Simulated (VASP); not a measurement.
Mg3Sb2:

```
Sb Mg
1.0
     4.67187    0.00000    0.00000
    -2.33593    4.04595    0.00000
     0.00000    0.00000    7.38608
Sb Mg
2 3
Direct
  0.66667 0.33333 0.76500
  0.33333 0.66667 0.23500
  0.00000 0.00000 0.00000
  0.66667 0.33333 0.37000
  0.33333 0.66667 0.63000
```

This cell differs from its parent crystal: volume scaled by 1.06.

Base run:

```yaml
Program: VASP 6.6.1
Functional: PBE
Potentials_or_basis: VASP PAW PBE potentials, release 64 (Sb, Mg)
Cutoff: 600 eV
k_mesh: 7 × 7 × 4
Occupations: fermi-dirac, width 0.05 eV
Spin: no spin polarisation
```

Its results: band gap on the k mesh 0.26 eV, indirect (least direct gap 0.86 eV); pressure -1.5 GPa; largest force 0.304 eV/Å.

**Question.** The run is repeated on the same cell with these changes: functional from PBE to PBEsol. What comes out?

**Answer.** Band gap on the k mesh 0.27 eV, indirect (least direct gap 0.81 eV); pressure -2.7 GPa; largest force 0.285 eV/Å.

PBEsol binds more tightly than PBE, so the same cell stands under less pressure.

Caveats: spin-orbit coupling is left out, which moves the levels of the heavy elements; the PAW data sets were made with another functional, which shifts forces and pressure a little (some runs).

A k mesh can miss the band edges.

Wall time of the runs with 5 atoms in the input: PBE single point, 51 s on one MPI rank of Intel Xeon 6975P-C (Granite Rapids); PBEsol single point, 70 s on one MPI rank of Intel Xeon Platinum 8175M (Skylake/Cascade Lake). Launch command: `mpirun -np 1 vasp_std > vasp.out`. This isn't a like-for-like benchmark. The hosts were shared, so the times are rough.
